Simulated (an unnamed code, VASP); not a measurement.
**H4C: VASP beside the unnamed code**

Contents of INCAR:

```
SYSTEM = H4C
ALGO = Normal ; EDIFF = 1E-6
EDIFFG = -0.3 ; ENCUT = 520
GGA = PE ; IBRION = 2
ISIF = 2 ; ISMEAR = -1
IVDW = 12 ; LASPH = .TRUE.
LCHARG = .FALSE. ; LREAL = Auto
LWAVE = .FALSE. ; NELM = 60
NSW = 35 ; PREC = Accurate
SIGMA = 0.02
```

The input KPOINTS:

```
k-points
0
G
  1 1 1
  0 0 0
```

POSCAR

```
H4C
1.0
    7.9581140000      0.0000000000      0.0000000000
    0.0000000000      7.9581140000      0.0000000000
    0.0000000000      0.0000000000      7.9581140000
C H
8 32
Direct
    0.8883609000      0.0223159000      0.1993914000
    0.1437420000      0.9297261000      0.8816758000
    0.4751186000      0.0356099000      0.5986837000
    0.5497540000      0.5902163000      0.6408116000
    0.3128307000      0.5494436000      0.0243740000
    0.1131539000      0.5535286000      0.6083558000
    0.7350180000      0.5082964000      0.2844991000
    0.2058094000      0.0987829000      0.3550505000
    0.9732536000      0.0763181000      0.1065182000
    0.7730051000     -0.0181452000      0.1377118000
    0.8587584000      0.1164238000      0.2943432000
    0.9484264000     -0.0853330000      0.2589924000
    0.1152843000      0.9394844000      1.0152549000
    0.0974109000      0.8101193000      0.8337582000
    0.2792302000      0.9368822000      0.8632325000
    0.0830423000      1.0324183000      0.8144575000
    0.4983427000      0.1632371000      0.6425056000
    0.5776609000     -0.0457859000      0.6387866000
    0.4671674000      0.0350246000      0.4619910000
    0.3573034000     -0.0100364000      0.6514514000
    0.6383371000      0.6850406000      0.6845129000
    0.4686825000      0.5522901000      0.7444334000
    0.6186279000      0.4813024000      0.5945234000
    0.4733684000      0.6422319000      0.5397767000
    0.3288470000      0.6781854000      0.0681629000
    0.2306460000      0.4818234000      0.1105228000
    0.4347911000      0.4873943000      0.0194757000
    0.2570388000      0.5503713000     -0.1006654000
    0.1918261000      0.6331876000      0.6871822000
    0.0345907000      0.4742137000      0.6876364000
    0.1925867000      0.4747390000      0.5294187000
    0.0336123000      0.6319743000      0.5291861000
    0.7235132000      0.3869636000      0.3469045000
    0.7142323000      0.6085404000      0.3754250000
    0.6418193000      0.5172528000      0.1845880000
    0.8605071000      0.5204286000      0.2310788000
    0.2997595000      0.1961769000      0.3759367000
    0.2477780000     -0.0181943000      0.4125259000
    0.1887078000      0.0799657000      0.2205072000
    0.0869924000      0.1371832000      0.4112321000
```

Input for the unnamed code:

```yaml
accuracy: low
crystal:
  lattice:
    - [7.958114, 0.0, 0.0]
    - [0.0, 7.958114, 0.0]
    - [0.0, 0.0, 7.958114]
  atoms:
    - { symbol: C, position: [0.8883609, 0.0223159, 0.1993914] }
    - { symbol: H, position: [0.9732536, 0.0763181, 0.1065182] }
    - { symbol: H, position: [0.7730051, -0.0181452, 0.1377118] }
    - { symbol: H, position: [0.8587584, 0.1164238, 0.2943432] }
    - { symbol: H, position: [0.9484264, -0.085333, 0.2589924] }
    - { symbol: C, position: [0.143742, 0.9297261, 0.8816758] }
    - { symbol: H, position: [0.1152843, 0.9394844, 1.0152549] }
    - { symbol: H, position: [0.0974109, 0.8101193, 0.8337582] }
    - { symbol: H, position: [0.2792302, 0.9368822, 0.8632325] }
    - { symbol: H, position: [0.0830423, 1.0324183, 0.8144575] }
    - { symbol: C, position: [0.4751186, 0.0356099, 0.5986837] }
    - { symbol: H, position: [0.4983427, 0.1632371, 0.6425056] }
    - { symbol: H, position: [0.5776609, -0.0457859, 0.6387866] }
    - { symbol: H, position: [0.4671674, 0.0350246, 0.461991] }
    - { symbol: H, position: [0.3573034, -0.0100364, 0.6514514] }
    - { symbol: C, position: [0.549754, 0.5902163, 0.6408116] }
    - { symbol: H, position: [0.6383371, 0.6850406, 0.6845129] }
    - { symbol: H, position: [0.4686825, 0.5522901, 0.7444334] }
    - { symbol: H, position: [0.6186279, 0.4813024, 0.5945234] }
    - { symbol: H, position: [0.4733684, 0.6422319, 0.5397767] }
    - { symbol: C, position: [0.3128307, 0.5494436, 0.024374] }
    - { symbol: H, position: [0.328847, 0.6781854, 0.0681629] }
    - { symbol: H, position: [0.230646, 0.4818234, 0.1105228] }
    - { symbol: H, position: [0.4347911, 0.4873943, 0.0194757] }
    - { symbol: H, position: [0.2570388, 0.5503713, -0.1006654] }
    - { symbol: C, position: [0.1131539, 0.5535286, 0.6083558] }
    - { symbol: H, position: [0.1918261, 0.6331876, 0.6871822] }
    - { symbol: H, position: [0.0345907, 0.4742137, 0.6876364] }
    - { symbol: H, position: [0.1925867, 0.474739, 0.5294187] }
    - { symbol: H, position: [0.0336123, 0.6319743, 0.5291861] }
    - { symbol: C, position: [0.735018, 0.5082964, 0.2844991] }
    - { symbol: H, position: [0.7235132, 0.3869636, 0.3469045] }
    - { symbol: H, position: [0.7142323, 0.6085404, 0.375425] }
    - { symbol: H, position: [0.6418193, 0.5172528, 0.184588] }
    - { symbol: H, position: [0.8605071, 0.5204286, 0.2310788] }
    - { symbol: C, position: [0.2058094, 0.0987829, 0.3550505] }
    - { symbol: H, position: [0.2997595, 0.1961769, 0.3759367] }
    - { symbol: H, position: [0.247778, -0.0181943, 0.4125259] }
    - { symbol: H, position: [0.1887078, 0.0799657, 0.2205072] }
    - { symbol: H, position: [0.0869924, 0.1371832, 0.4112321] }
basis:
  ecutwfc: 420.0
kpoints:
  mp_grid: { grid: [1, 1, 1] }
hamiltonian:
  xc: pbe
  dispersion: d3bj
scf:
  occupations: { method: fermi_dirac, width: 0.02 }
  lower_state_search: "off"
relax:
  f_tol: 0.3
  max_steps: 15
  adjacent_minimum: "off"
output:
  write_density: true
  write_potential: true
  elf: true
  volumetric_format: npy
```

Alike in both runs: task relaxation of the atoms; functional PBE; dispersion D3(BJ); k mesh 1 × 1 × 1; occupations fermi-dirac, width 0.02 eV; no spin polarisation.

|  | VASP | unnamed code |
| --- | --- | --- |
| version | VASP 6.6.1 | unnamed code |
| potentials or method | VASP PAW PBE potentials, release 64 (C, H) | scalar-relativistic, plane waves, PAW |
| plane-wave cutoff (eV) | 520 | 420 |
| valence electrons in the cell | 64 | 64 |

The unnamed code gave:

| Item | Value |
| --- | --- |
| gap on the k mesh at the Fermi level, each at its own relaxed structure (eV) | 7.17 |

Question: Which values does VASP return?

Answer: gap on the k mesh at the Fermi level, each at its own relaxed structure (eV): 7.22.

The unnamed code's warnings: xc potential rough in thin density.

Run times:

|  | VASP | unnamed code |
| --- | --- | --- |
| wall time | not given | 15 s |
| run on | 1 core | 1 thread |
| processor | Intel Xeon Platinum 8488C (Sapphire Rapids) | Arm Neoverse V1 |
| launch command | `mpirun -np 1 vasp_gam > vasp.out` | `dft run input.yaml --threads 1 --pin off --max-ram 3072MiB --backend cpu --events-out ev --progress --plain --runs-dir out` |

Each run was timed once on a host shared with other jobs, which can slow it. The unnamed code's time covers its whole relaxation, of 4 steps. The unnamed code was a development build. These times show the scale of the cost.
